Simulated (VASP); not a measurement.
# SnGe7 (Amm2) in VASP: further runs

SnGe7 is run at these levels: PBEsol; tasks: band structure.

Everything below comes from runs of VASP 6.6.1. Logs are shortened: lines on timing, memory, paths and dates and some standing lists are left out, and cuts for length are marked.

### Step 1. The cell of the first run

It takes space group Amm2 (No. 38, orthorhombic). Conventional cell: a = 4.088 Å, b = 8.193 Å, c = 11.601 Å, α = 90.00°, β = 90.00°, γ = 90.00°. Sn (site symmetry mm2) has 4 Ge at 2.57 to 2.60 Å within 3.4 Å. Within 3.2 Å of Ge (site symmetry m) lie 4 Ge at 2.44 to 2.51 Å. Within 3.3 Å of Ge (site symmetry mm2) lie 4 Ge at 2.47 to 2.51 Å. Ge (site symmetry mm2) has 2 Ge at 2.44 Å and 2 Sn at 2.57 Å within 3.2 Å. Within 3.3 Å of Ge (site symmetry m) lie 3 Ge at 2.47 to 2.48 Å and 1 Sn at 2.60 Å. Within 3.3 Å of Ge (site symmetry mm2) lie 4 Ge at 2.51 Å.

### Step 2. Band structure, PBEsol

Input file INCAR:

```
  PREC = Accurate
  ENCUT = 520
  EDIFF = 1E-7
  ISMEAR = 0
  SIGMA = 0.03
  LREAL = F
  LASPH = T
  NELM = 80
  ALGO = Normal
  ISIF = 2
  LWAVE = F
  LCHARG = F
  GGA = PS
  NBANDS = 126
  ICORELEVEL = 1
  KPAR = 4
```

Input file KPOINTS:

```
Automatic mesh
0
Gamma
  6 6 6
```

Input file POSCAR:

```
SnGe7                                   
1.0
   -0.0063261156      5.7871292739     -5.8003695299
    5.7808031582      5.7808031582      0.0000000000
    5.7871292739     -0.0063261156     -5.8003695299
  Sn              Ge            
     2    14
Direct
     0.5003662320017955    0.9996337679982045    0.5003662320017955
     0.5003662320017955    0.4996337679982044    0.5003662320017955
     0.0003513472589455    0.0000246594236545    0.4995993338937383
     0.0003513472589455    0.5000246594236545    0.4995993338937383
     0.4995993338937383    0.0000246594236545    0.0003513472589455
     0.4995993338937383    0.5000246594236545    0.0003513472589455
     0.0005399913757441    0.9994600086242559    0.0005399913757441
     0.0005399913757441    0.4994600086242558    0.0005399913757441
     0.3653837917859296    0.3846162082140704    0.3653837917859296
     0.3653837917859296    0.8846162082140704    0.3653837917859296
     0.8883275260869263    0.3708155375092103    0.3700413988946532
     0.8883275260869263    0.8708155375092103    0.3700413988946532
     0.3700413988946532    0.3708155375092103    0.8883275260869263
     0.3700413988946532    0.8708155375092103    0.8883275260869263
     0.8753903787022743    0.3746096212977257    0.8753903787022743
     0.8753903787022743    0.8746096212977257    0.8753903787022743
```

Input file KPOINTS_OPT:

```
explicit points
6
Reciprocal
 0.0000000000  0.0000000000  0.0000000000 1
 0.3750000000  0.3750000000  0.7500000000 1
 0.5000000000  0.5000000000  0.5000000000 1
 0.6250000000  0.2500000000  0.6250000000 1
 0.5000000000  0.2500000000  0.7500000000 1
 0.5000000000  0.0000000000  0.5000000000 1
```

Potentials or basis: VASP PAW PBE potentials, release 64 (Sn_d, Ge_d).

On the command line:

```sh
$ cat potpaw_PBE.64/Sn_d/POTCAR potpaw_PBE.64/Ge_d/POTCAR > POTCAR
$ mpirun -np 4 vasp_std > vasp.out
```

OUTCAR:

```text
PREC = Accurate
   ENCUT = 520
   EDIFF = 1E-7
   ISMEAR = 0
   LREAL = F
   LASPH = T
   NELM = 80
   ISIF = 2
   GGA = PS

 ion  position               nearest neighbor table
   1  0.500  1.000  0.500-   9 2.57  10 2.57  12 2.60  14 2.60
   2  0.500  0.500  0.500-  10 2.57   9 2.57  11 2.60  13 2.60
   3  0.000  0.000  0.500-  10 2.44  11 2.48  12 2.48  16 2.51
   4  0.000  0.500  0.500-   9 2.44  12 2.48  11 2.48  15 2.51
   5  0.500  0.000  0.000-  10 2.44  13 2.48  14 2.48  16 2.51
   6  0.500  0.500  0.000-   9 2.44  14 2.48  13 2.48  15 2.51
[... 8 lines left out ...]
  15  0.875  0.375  0.875-   7 2.51   8 2.51   4 2.51   6 2.51
  16  0.875  0.875  0.875-   8 2.51   7 2.51   3 2.51   5 2.51

  LATTYP: Found a body centered orthorhombic cell.
 ALAT       =     8.1752902277
 B/A-ratio  =     1.0021886632
 C/A-ratio  =     1.4190002724

  Lattice vectors:

 A1 = (   5.7871292738,  -0.0063261157,   5.8003695299)
 A2 = (  -5.7871292739,   0.0063261156,   5.8003695299)
 A3 = (   0.0063261157,  -5.7871292738,  -5.8003695299)

Analysis of symmetry for initial positions (statically):
=====================================================================
 Subroutine PRICEL returns following result:

  LATTYP: Found a base centered orthorhombic cell.
 ALAT       =     8.1931831848
 B/A-ratio  =     1.4159013412
 C/A-ratio  =     0.4989080583

  Lattice vectors:

 A1 = (   2.8967276947,  -2.8967276948,   5.8003695299)
 A2 = (   2.8967276948,  -2.8967276947,  -5.8003695299)
 A3 = (   2.8904015791,   2.8904015791,   0.0000000000)

   2 primitive cells build up your supercell.

 Routine SETGRP: Setting up the symmetry group for a
 body centered orthorhombic supercell.

 Subroutine GETGRP returns: Found  4 space group operations
 (whereof  4 operations were pure point group operations)
 out of a pool of  8 trial point group operations.

The static configuration has the point symmetry C_2v.

Analysis of symmetry for dynamics (positions and initial velocities):
=====================================================================
 Subroutine PRICEL returns following result:

  LATTYP: Found a base centered orthorhombic cell.
 ALAT       =     8.1931831848
 B/A-ratio  =     1.4159013412
 C/A-ratio  =     0.4989080583

  Lattice vectors:

 A1 = (   2.8967276947,  -2.8967276948,   5.8003695299)
 A2 = (   2.8967276948,  -2.8967276947,  -5.8003695299)
 A3 = (   2.8904015791,   2.8904015791,   0.0000000000)

   2 primitive cells build up your supercell.

 Routine SETGRP: Setting up the symmetry group for a
 body centered orthorhombic supercell.

 Subroutine GETGRP returns: Found  4 space group operations
 (whereof  4 operations were pure point group operations)
 out of a pool of  8 trial point group operations.

The dynamic configuration has the point symmetry C_2v.

 Subroutine INISYM returns: Found  4 space group operations
 (whereof  4 operations are pure point group operations),
 and found     2 'primitive' translations

----------------------------------------------------------------------------------------

                                     Primitive cell

  volume of cell :     194.2592

  direct lattice vectors                    reciprocal lattice vectors
     2.896727695 -2.896727695  5.800369530     0.086304281 -0.086304281  0.086201404
     2.896727695 -2.896727695 -5.800369530     0.086304281 -0.086304281 -0.086201404
     2.890401579  2.890401579  0.000000000     0.172986343  0.172986343  0.000000000

  length of vectors
     7.101151270  7.101151270  4.087645114     0.149424027  0.149424027  0.244639633

  position of ions in fractional coordinates (direct lattice)
     0.499633768  0.500366232  0.000000000
     0.999648653  0.499599334  0.500000000
     0.500400666  0.000351347  0.500000000
     0.999460009  0.000539991  0.000000000
     0.634616208  0.365383792  0.500000000
     0.111672474  0.370041399  0.000000000
     0.629958601  0.888327526  0.000000000
     0.124609621  0.875390379  0.500000000

  ion indices of the primitive-cell ions
   primitive index   ion index
                 1           1
                 2           3
                 3           5
                 4           7
                 5          10
                 6          12
                 7          14
                 8          16

----------------------------------------------------------------------------------------

 KPOINTS: Automatic mesh

Automatic generation of k-mesh.
 Grid dimensions read from file:
 generate k-points for:    6    6    6

 Generating k-lattice:

  Cartesian coordinates                     Fractional coordinates (reciprocal lattice)
    -0.014384047  0.014384047 -0.014366901     0.166666667  0.000000000  0.000000000
     0.014415529  0.014415529  0.014366901    -0.000000000  0.166666667 -0.000000000
     0.014384047 -0.014384047 -0.014366901     0.000000000  0.000000000  0.166666667

  Length of vectors
     0.024904005  0.024940384  0.024904005

  Shift w.r.t. Gamma in fractional coordinates (k-lattice)
     0.000000000  0.000000000  0.000000000

 Subroutine IBZKPT returns following result:
 ===========================================

 Found     46 irreducible k-points:

 Following reciprocal coordinates:
            Coordinates               Weight
  0.000000  0.000000  0.000000      1.000000
  0.166667  0.000000  0.000000      4.000000
  0.333333  0.000000 -0.000000      4.000000
  0.500000  0.000000  0.000000      2.000000
 -0.000000  0.166667 -0.000000      4.000000
  0.166667  0.166667  0.000000      4.000000
[... 16 lines left out ...]
  0.500000  0.000000  0.166667      4.000000
 -0.333333  0.000000  0.166667      4.000000
 [... further k-points ...]
   k-points           NKPTS =     46   k-points in BZ     NKDIM =     46   number of bands    NBANDS=    126
   number of dos      NEDOS =    301   number of ions     NIONS =     16
   total plane-waves  NPLWV = 262144
   dimension x,y,z NGX =    64 NGY =   64 NGZ =   64
   dimension x,y,z NGXF=   128 NGYF=  128 NGZF=  128
   ions per type =               2  14
   NGX,Y,Z   is equivalent  to a cutoff of  12.99, 13.01, 12.99 a.u.
   NGXF,Y,Z  is equivalent  to a cutoff of  25.97, 26.03, 25.97 a.u.
 SYSTEM =  unknown system
   PREC   = accura    normal or accurate (medium, high low for compatibility)
   ISTART =      0    job   : 0-new  1-cont  2-samecut
   ICHARG =      2    charge: 1-file 2-atom 10-const
   ISPIN  =      1    spin polarized calculation?
   LNONCOLLINEAR =      F non collinear calculations
   LSORBIT =      F    spin-orbit coupling
   LASPH  =      T    aspherical Exc in radial PAW
   ENCUT  =  520.0 eV  38.22 Ry    6.18 a.u.  15.23 15.20 15.23*2*pi/ulx,y,z
   NELM   =     80;   NELMIN=  2; NELMDL= -5     # of ELM steps
   EDIFF  = 0.1E-06   stopping-criterion for ELM
   LREAL  =      F    real-space projection
   EDIFFG = 0.1E-05   stopping-criterion for IOM
   NSW    =      0    number of steps for IOM
   IBRION =     -1    ionic relax: 0-MD 1-quasi-New 2-CG
   NFREE  =      0    steps in history (QN), initial steepest desc. (CG)
   ISIF   =      2    stress and relaxation
   ISYM   =      2    0-nonsym 1-usesym 2-fastsym
   POTIM  = 0.5000    time-step for ionic-motion
   TEBEG  =    0.0;   TEEND  =   0.0 temperature during run
   PSTRESS=    0.0 pullay stress
   NELECT =     224.0000    total number of electrons
   NUPDOWN=      -1.0000    fix difference up-down
   EMIN   =  10.00;   EMAX   =-10.00  energy-range for DOS
   EFERMI =   0.00;   METHOD = LEGACY
   ISMEAR =     0;   SIGMA  =   0.03  broadening in eV -4-tet -1-fermi 0-gaus
   EFERMI_NEDOS =   21; number of points for ismear=-14 and -15
   IALGO  =     38    algorithm
   IMIX   =      4    mixing-type and parameters
     AMIX     =   0.40;   BMIX     =  1.00
     AMIX_MAG =   1.60;   BMIX_MAG =  1.00
  volume/ion in A,a.u.               =      24.28       163.87
  Fermi-wavevector in a.u.,A,eV,Ry     =   1.362554  2.574853 25.259936  1.856553
  Thomas-Fermi vector in A             =   2.489033
   LORBIT       =      0    0 simple, 1 ext, 2 COOP (PROOUT), +10 PAW based schemes
   GGA     = PS    functional components
   LHFCALC =     F    Hartree Fock is set to
   AEXX    =    0.0000 exact exchange contribution
   IVDW    =     0    specifies the selected vdW correction
   LEPSILON=     F    determine dielectric tensor
   LRPA    =     F    only Hartree local field effects (RPA)
 non-spin polarized calculation
 Gauss-broadening in eV      SIGMA  =   0.03
  energy-cutoff  :      520.00
  volume of cell :      388.52
 maximum number of plane-waves:     10483
 NGX is ok and might be reduce to    64
   NGX = 31   NGY = 31   NGZ = 31

 number of electron     223.9999967 magnetization

 Free energy of the ion-electron system (eV)
  ---------------------------------------------------
  ext. energy  EPLUGINS =         0.00000000
  ---------------------------------------------------
  free energy    TOTEN  =       -77.04857844 eV

  energy without entropy =      -77.04755333  energy(sigma->0) =      -77.04806589

 the core state eigenenergies are
   1-  1s -28997.8217  2s  -4369.3591  2p  -3920.9759  3s   -835.5716  3p   -689.1190
       3d   -463.8372  4s   -124.4455  4p    -80.2179
   2-  1s -28997.8217  2s  -4369.3591  2p  -3920.9759  3s   -835.5716  3p   -689.1190
       3d   -463.8372  4s   -124.4455  4p    -80.2179
   3-  1s -10950.3332  2s  -1362.1344  2p  -1188.9997  3s   -158.9778  3p   -106.1046

   4-  1s -10950.3332  2s  -1362.1344  2p  -1188.9997  3s   -158.9778  3p   -106.1046

   5-  1s -10950.3332  2s  -1362.1344  2p  -1188.9997  3s   -158.9778  3p   -106.1046
[... 19 lines left out ...]
  15-  1s -10950.4270  2s  -1362.2166  2p  -1189.0835  3s   -159.0517  3p   -106.1782

  16-  1s -10950.4270  2s  -1362.2166  2p  -1189.0835  3s   -159.0517  3p   -106.1782

 E-fermi :   4.8615     XC(G=0):  -9.9156

 val. band max:        4.8549421675   @ k =   0.1667   0.0000   0.0000
 cond. band min:       4.8644644757   @ k =  -0.1667   0.0000   0.1667
 fundamental gap:      0.0095223082
 Fermi energy:         4.8614529339

 k-point     1 :       0.0000    0.0000    0.0000
  band No.  band energies     occupation
      1     -19.9768      2.00000
      2     -19.9730      2.00000
      3     -19.9645      2.00000
      4     -19.9599      2.00000
      5     -19.9547      2.00000
      6     -19.9515      2.00000
[... 3037 lines left out ...]
    123       7.9625      0.00000
    124       7.9820      0.00000

 [... further k-points ...]

 [bands above 124 left out]

------------------------ aborting loop because EDIFF is reached ----------------------------------------

  FORCE on cell =-STRESS in cart. coord.  units (eV):
  Direction    XX          YY          ZZ          XY          YZ          ZX
  --------------------------------------------------------------------------------------
  -------------------------------------------------------------------------------------
  Total       -0.0994834     -0.0994834     -0.1013594     -0.0045811      0.0000000      0.0000000
  in kB       -0.4102511     -0.4102511     -0.4179875     -0.0188917      0.0000000      0.0000000
  external PRESSURE =      -0.4128299 kB  Pullay stress =       0.0000000 kB

 VOLUME and BASIS-vectors are now :
 -----------------------------------------------------------------------------
  energy-cutoff  :      520.00
  volume of cell :      388.52
      direct lattice vectors                 reciprocal lattice vectors
    -0.006326116  5.787129274 -5.800369530    -0.086304281  0.086304281 -0.086201404
     5.780803158  5.780803158  0.000000000     0.086493172  0.086493172  0.086201404
     5.787129274 -0.006326116 -5.800369530     0.086304281 -0.086304281 -0.086201404

 POSITION                                       TOTAL-FORCE (eV/Angst)
 -----------------------------------------------------------------------------------
      8.67120      8.67120     -5.80462         0.000000      0.000000     -0.000923
      5.78080      5.78080     -5.80462         0.000000      0.000000     -0.000923
      2.89139     -0.00098     -2.89990         0.001879     -0.001879      0.002291
      5.78179      2.88942     -2.89990         0.001879     -0.001879      0.002291
     -0.00098      2.89139     -2.89990        -0.001879      0.001879      0.002291
      2.88942      5.78179     -2.89990        -0.001879      0.001879      0.002291
[... 8 lines left out ...]
      7.22600      7.22600    -10.15518         0.000000      0.000000     -0.003966
     10.11641     10.11641    -10.15518         0.000000      0.000000     -0.003966
 -----------------------------------------------------------------------------------
    total drift:                                0.000001      0.000001     -0.001564

  FREE ENERGIE OF THE ION-ELECTRON SYSTEM (eV)
  ---------------------------------------------------
  free  energy   TOTEN  =       -77.0485784441 eV

  energy  without entropy=      -77.0475533346  energy(sigma->0) =      -77.04806589
```

Run time: 22 min. Hardware: 4 MPI ranks of Intel Xeon Platinum 8488C (Sapphire Rapids), shared host; peak memory 2.4 GiB.

What came out:

| Property | Result |
| --- | --- |
| Free energy | -77.0486 eV |
| Pressure | 0.0 GPa |
| Largest force | 0.005 eV/Å |
| Band gap along the path | zero within the smearing |

Forces in eV/Å, atoms in the order of the input:
```
Sn   0.000  0.000 -0.001
Sn   0.000  0.000 -0.001
Ge   0.002 -0.002  0.002
Ge   0.002 -0.002  0.002
Ge  -0.002  0.002  0.002
Ge  -0.002  0.002  0.002
Ge   0.000  0.000 -0.002
Ge   0.000  0.000 -0.002
Ge   0.000  0.000  0.005
Ge   0.000  0.000  0.005
Ge   0.001 -0.001 -0.001
Ge   0.001 -0.001 -0.001
Ge  -0.001  0.001 -0.001
Ge  -0.001  0.001 -0.001
Ge   0.000  0.000 -0.004
Ge   0.000  0.000 -0.004
```

Levels at points of the mesh, in eV from the Fermi level:
| k point | band 110 | band 111 | band 112 | band 113 | band 114 | band 115 |
| --- | --- | --- | --- | --- | --- | --- |
| (0.00, 0.00, 0.00) | -0.62 | -0.19 | -0.14 | 0.06 | 0.07 | 0.15 |
| (0.50, 0.00, 0.00) | -0.99 | -0.63 | -0.49 | 0.17 | 0.74 | 1.12 |
| (0.00, 0.50, 0.00) | -0.78 | -0.77 | -0.77 | 0.42 | 0.42 | 1.26 |
| (0.50, 0.50, 0.00) | -1.42 | -1.28 | -1.28 | 0.93 | 0.93 | 1.74 |
| (0.50, 0.00, 0.50) | -1.59 | -1.21 | -1.02 | 0.89 | 0.98 | 1.55 |

Core levels (eV, on the scale of the bands):
| atom | levels |
| --- | --- |
| 1 Sn | 1s -28997.8, 2s -4369.4, 2p -3921.0, 3s -835.6, 3p -689.1, 3d -463.8, 4s -124.4, 4p -80.2 |
| 2 Sn | 1s -28997.8, 2s -4369.4, 2p -3921.0, 3s -835.6, 3p -689.1, 3d -463.8, 4s -124.4, 4p -80.2 |
| 3 Ge | 1s -10950.3, 2s -1362.1, 2p -1189.0, 3s -159.0, 3p -106.1 |
| 4 Ge | 1s -10950.3, 2s -1362.1, 2p -1189.0, 3s -159.0, 3p -106.1 |
| 5 Ge | 1s -10950.3, 2s -1362.1, 2p -1189.0, 3s -159.0, 3p -106.1 |
| 6 Ge | 1s -10950.3, 2s -1362.1, 2p -1189.0, 3s -159.0, 3p -106.1 |

Caveat: the PAW data sets were made with another functional, which shifts forces and pressure a little; spin-orbit coupling is left out, which moves the levels of the heavy elements.

### Step 3. Band structure, PBEsol, spin-orbit coupling, no magnetisation

INCAR, as its differences from that of step 2:

```diff
@@ -12,5 +12,9 @@
   LCHARG = F
+  LNONCOLLINEAR = T
+  MAGMOM = 0 0 0 0 0 0 0 0 0 0 0 0 0 0 0 0 0 0 0 0 0 0 0 0 0 0 0 0 0 0 0 0 0 0 0 0 0 0 0 0 0 0 0 0 0 0 0 0
+  LORBIT = 11
+  LSORBIT = T
+  GGA_COMPAT = F
   GGA = PS
-  NBANDS = 126
-  ICORELEVEL = 1
+  NBANDS = 252
   KPAR = 4
```

Input file KPOINTS:

```
Automatic mesh
0
Gamma
  4 4 4
```

POSCAR is that of step 2.

KPOINTS_OPT is that of step 2.

Potentials or basis: VASP PAW PBE potentials, release 64 (Sn_d, Ge_d).

On the command line:

```sh
$ cat potpaw_PBE.64/Sn_d/POTCAR potpaw_PBE.64/Ge_d/POTCAR > POTCAR
$ mpirun -np 4 vasp_ncl > vasp.out
```

Run time: 73 min. Hardware: 4 MPI ranks of Intel Xeon Platinum 8488C (Sapphire Rapids), shared host; peak memory 5.5 GiB.

Results (log left out):

```yaml
Free_energy: -77.2198 eV
Pressure: -0.1 GPa
Largest_force: 0.016 eV/Å
Valence_electrons_inside_the_program's_atomic_spheres: Sn 12.46; Ge 12.37, 12.36, 12.43, 12.38, 12.33 (each value once)
```

Forces on the atoms (eV/Å):
```
Sn   0.000  0.000  0.011
Sn   0.000  0.000  0.011
Ge   0.003 -0.003  0.011
Ge   0.003 -0.003  0.011
Ge  -0.003  0.003  0.011
Ge  -0.003  0.003  0.011
Ge   0.000  0.000  0.002
Ge   0.000  0.000  0.002
Ge   0.000  0.000 -0.008
Ge   0.000  0.000 -0.008
Ge  -0.002  0.002 -0.006
Ge  -0.002  0.002 -0.006
Ge   0.002 -0.002 -0.006
Ge   0.002 -0.002 -0.006
Ge   0.000  0.000 -0.016
Ge   0.000  0.000 -0.016
```

Caveat: the PAW data sets were made with another functional, which shifts forces and pressure a little.
